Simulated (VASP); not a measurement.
# Ti (P6_3/mmc) in VASP: single point with LDA

Aim: the single point of Ti with LDA.

Everything below comes from runs of VASP 6.6.1. Logs are shortened: lines on timing, memory, paths and dates and some standing lists are left out, and cuts for length are marked.

**1. The cell of the first run**

The structure is hexagonal, space group P6_3/mmc (No. 194). Conventional cell: a = 2.950 Å, b = 2.950 Å, c = 4.680 Å, α = 90.00°, β = 90.00°, γ = 120.00°. Within 3.8 Å of Ti (site symmetry -6m2) lie 12 Ti at 2.89 to 2.95 Å.

**2. Single point, LDA**

Contents of INCAR:

```
PREC = Accurate ; ENCUT = 500
EDIFF = 1E-6 ; ISMEAR = 0
SIGMA = 0.05 ; LREAL = F
LASPH = T ; NELM = 120
ALGO = Normal ; ISIF = 2
LWAVE = F ; LCHARG = F
GGA = CA ; NBANDS = 19
GGA_COMPAT = F
```

Contents of KPOINTS:

```
regular mesh
0
Gamma
  9 9 5
```

Contents of POSCAR:

```
Ti
1.0
    2.9500000000      0.0000000000      0.0000000000
   -1.4750000000      2.5547750000      0.0000000000
    0.0000000000      0.0000000000      4.6800000000
Ti
2
Direct
    0.3333333333      0.6666666667      0.2500000000
    0.6666666667      0.3333333333      0.7500000000
```

Potentials or basis: VASP PAW LDA potentials, release 64 (Ti_sv).

Command:

```console
$ cat potpaw_LDA.64/Ti_sv/POTCAR > POTCAR
$ mpirun -np 1 vasp_std > vasp.out
```

OUTCAR:

```text
PREC = Accurate
   ENCUT = 500
   EDIFF = 1E-6
   ISMEAR = 0
   LREAL = F
   LASPH = T
   NELM = 120
   ISIF = 2
   GGA = CA

 ion  position               nearest neighbor table
   1  0.333  0.667  0.250-   2 2.89   2 2.89   2 2.89   2 2.89   2 2.89   2 2.89
   2  0.667  0.333  0.750-   1 2.89   1 2.89   1 2.89   1 2.89   1 2.89   1 2.89

  LATTYP: Found a hexagonal cell.
 ALAT       =     2.9500000000
 C/A-ratio  =     1.5864406780

  Lattice vectors:

 A1 = (   2.9500000000,   0.0000000000,   0.0000000000)
 A2 = (  -1.4750000000,   2.5547750000,   0.0000000000)
 A3 = (   0.0000000000,   0.0000000000,   4.6800000000)

Analysis of symmetry for initial positions (statically):
=====================================================================
 Subroutine PRICEL returns:
 Original cell was already a primitive cell.

 Routine SETGRP: Setting up the symmetry group for a
 hexagonal supercell.

 Subroutine GETGRP returns: Found 24 space group operations
 (whereof 12 operations were pure point group operations)
 out of a pool of 24 trial point group operations.

The static configuration has the point symmetry D_3d.
 The point group associated with its full space group is D_6h.

Analysis of symmetry for dynamics (positions and initial velocities):
=====================================================================
 Subroutine PRICEL returns:
 Original cell was already a primitive cell.

 Routine SETGRP: Setting up the symmetry group for a
 hexagonal supercell.

 Subroutine GETGRP returns: Found 24 space group operations
 (whereof 12 operations were pure point group operations)
 out of a pool of 24 trial point group operations.

The dynamic configuration has the point symmetry D_3d.
 The point group associated with its full space group is D_6h.

 Subroutine INISYM returns: Found 24 space group operations
 (whereof 12 operations are pure point group operations),
 and found     1 'primitive' translations

----------------------------------------------------------------------------------------

                                     Primitive cell

  volume of cell :      35.2712
[... 80 lines left out ...]
   PREC   = accura    normal or accurate (medium, high low for compatibility)
   ISTART =      0    job   : 0-new  1-cont  2-samecut
   ICHARG =      2    charge: 1-file 2-atom 10-const
   ISPIN  =      1    spin polarized calculation?
   LNONCOLLINEAR =      F non collinear calculations
   LSORBIT =      F    spin-orbit coupling
   LASPH  =      T    aspherical Exc in radial PAW
   ENCUT  =  500.0 eV  36.75 Ry    6.06 a.u.   5.38  5.38  8.53*2*pi/ulx,y,z
   NELM   =    120;   NELMIN=  2; NELMDL= -5     # of ELM steps
   EDIFF  = 0.1E-05   stopping-criterion for ELM
   LREAL  =      F    real-space projection
   EDIFFG = 0.1E-04   stopping-criterion for IOM
   NSW    =      0    number of steps for IOM
   IBRION =     -1    ionic relax: 0-MD 1-quasi-New 2-CG
   NFREE  =      0    steps in history (QN), initial steepest desc. (CG)
   ISIF   =      2    stress and relaxation
   ISYM   =      2    0-nonsym 1-usesym 2-fastsym
   POTIM  = 0.5000    time-step for ionic-motion
   TEBEG  =    0.0;   TEEND  =   0.0 temperature during run
   PSTRESS=    0.0 pullay stress
   NELECT =      24.0000    total number of electrons
   NUPDOWN=      -1.0000    fix difference up-down
   EMIN   =  10.00;   EMAX   =-10.00  energy-range for DOS
   EFERMI =   0.00;   METHOD = LEGACY
   ISMEAR =     0;   SIGMA  =   0.05  broadening in eV -4-tet -1-fermi 0-gaus
   EFERMI_NEDOS =   21; number of points for ismear=-14 and -15
   IALGO  =     38    algorithm
   IMIX   =      4    mixing-type and parameters
     AMIX     =   0.40;   BMIX     =  1.00
     AMIX_MAG =   1.60;   BMIX_MAG =  1.00
  volume/ion in A,a.u.               =      17.64       119.01
  Fermi-wavevector in a.u.,A,eV,Ry     =   1.439920  2.721054 28.209911  2.073370
  Thomas-Fermi vector in A             =   2.558722
   LORBIT       =      0    0 simple, 1 ext, 2 COOP (PROOUT), +10 PAW based schemes
   GGA     = CA    functional components
   LHFCALC =     F    Hartree Fock is set to
   AEXX    =    0.0000 exact exchange contribution
   IVDW    =     0    specifies the selected vdW correction
   LEPSILON=     F    determine dielectric tensor
   LRPA    =     F    only Hartree local field effects (RPA)
 non-spin polarized calculation
 Gauss-broadening in eV      SIGMA  =   0.05
  energy-cutoff  :      500.00
  volume of cell :       35.27
 maximum number of plane-waves:       929
 NGX is ok and might be reduce to    24

 number of electron      24.0000002 magnetization

 Free energy of the ion-electron system (eV)
  ---------------------------------------------------
  ext. energy  EPLUGINS =         0.00000000
  ---------------------------------------------------
  free energy    TOTEN  =       -17.00155363 eV

  energy without entropy =      -16.99839768  energy(sigma->0) =      -16.99997566

 E-fermi :   7.9809     XC(G=0): -11.7108

 val. band max:        7.9153564224   @ k =   0.0000   0.0000   0.4000
 cond. band min:       8.0026570762   @ k =   0.3333   0.3333   0.2000
 fundamental gap:      0.0873006539
 Fermi energy:         7.9808600534

 k-point     1 :       0.0000    0.0000    0.0000
  band No.  band energies     occupation
      1     -48.2548      2.00000
      2     -48.1195      2.00000
      3     -25.2258      2.00000
      4     -24.5818      2.00000
      5     -24.5818      2.00000
      6     -24.5309      2.00000
[... 505 lines left out ...]
      6     -24.7582      2.00000
[... 11 lines left out ...]
     18      10.9650      0.00000
     19      14.3009      0.00000

 [... further k-points ...]

------------------------ aborting loop because EDIFF is reached ----------------------------------------

  FORCE on cell =-STRESS in cart. coord.  units (eV):
  Direction    XX          YY          ZZ          XY          YZ          ZX
  --------------------------------------------------------------------------------------
  -------------------------------------------------------------------------------------
  Total       -2.1545280     -2.1545281     -2.2965733     -0.0000000      0.0000000      0.0000000
  in kB      -97.8683368    -97.8683413   -104.3206702     -0.0000000      0.0000000      0.0000000
  external PRESSURE =    -100.0191161 kB  Pullay stress =       0.0000000 kB

 VOLUME and BASIS-vectors are now :
 -----------------------------------------------------------------------------
  energy-cutoff  :      500.00
  volume of cell :       35.27
      direct lattice vectors                 reciprocal lattice vectors
     2.950000000  0.000000000  0.000000000     0.338983051  0.195711951  0.000000000
    -1.475000000  2.554775000  0.000000000     0.000000000  0.391423902  0.000000000
     0.000000000  0.000000000  4.680000000     0.000000000  0.000000000  0.213675214

 POSITION                                       TOTAL-FORCE (eV/Angst)
 -----------------------------------------------------------------------------------
     -0.00000      1.70318      1.17000         0.000000     -0.000000      0.000000
      1.47500      0.85159      3.51000        -0.000000      0.000000      0.000000
 -----------------------------------------------------------------------------------
    total drift:                               -0.000000      0.000000     -0.000000

  FREE ENERGIE OF THE ION-ELECTRON SYSTEM (eV)
  ---------------------------------------------------
  free  energy   TOTEN  =       -17.0015536346 eV

  energy  without entropy=      -16.9983976806  energy(sigma->0) =      -16.99997566
```

stdout:

```text
POSCAR found type information on POSCAR Ti
 POSCAR found :  1 types and       2 ions
 scaLAPACK will be used
 LDA part: xc-table for (Slater(with rela. corr.)+CA(PZ))
 , standard interpolation
 POSCAR, INCAR and KPOINTS ok, starting setup
 FFT: planning ... GRIDC
 FFT: planning ... GRID_SOFT
 FFT: planning ... GRID
 WAVECAR not read
 entering main loop
```

Wall time 32 s (1 thread of Intel Xeon (Emerald Rapids), shared host); peak memory 0.14 GiB.

What came out:

* Free energy: -17.0016 eV
* Pressure: -10.0 GPa
* Band gap on the k mesh: zero (bands 12 and 13 overlap by 1.02 eV)

Stress tensor (GPa, compression positive):
```
 -9.79   0.00   0.00
  0.00  -9.79   0.00
  0.00   0.00 -10.43
```

Caveat: the cell stands under tension.

The gap in the log of VASP goes by the Fermi energy; the results here count the filled bands.